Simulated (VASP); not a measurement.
Crystal: Ga2AsP.

```
CELL_PARAMETERS angstrom
3.67055 0.00000 0.00000
0.00000 3.67055 0.00000
0.00000 0.00000 5.31202
ATOMIC_POSITIONS crystal
P 0.00000 0.00000 0.00000
Ga 0.00000 0.00000 0.50000
Ga 0.50000 0.50000 0.00000
As 0.50000 0.50000 0.50000
```

Base run:

- Program: VASP 6.6.1
- Functional: PBE
- Potentials or basis: VASP PAW PBE potentials, release 64 (P, Ga_d, As)
- Cutoff: 520 eV
- k mesh: 6 × 6 × 4
- Occupations: fermi-dirac, width 0.02 eV
- Spin: no spin polarisation

Its results: band gap on the k mesh zero (bands 18 and 19 overlap by 3.12 eV); pressure 2.5 GPa.

**Question.** The run is repeated on the same cell with these changes: functional from PBE to HSE06; k mesh from 6 × 6 × 4 to 4 × 4 × 2. What comes out?

**Answer.** Band gap on the k mesh zero (bands 18 and 19 overlap by 3.32 eV); pressure 0.0 GPa.

Several settings changed at once.

Caveats: some runs use coarse meshes; the PAW data sets were made with another functional, which shifts forces and pressure a little (at least some runs).

Wall time of the runs with 4 atoms in the input: PBE single point, 44 s; HSE06 single point, 31 min. They ran on one MPI rank of Intel Xeon Platinum 8259CL (Skylake/Cascade Lake). Launch command: `mpirun -np 1 vasp_std > vasp.out`. Each time covers all that its run computed. The hosts were shared with other jobs.
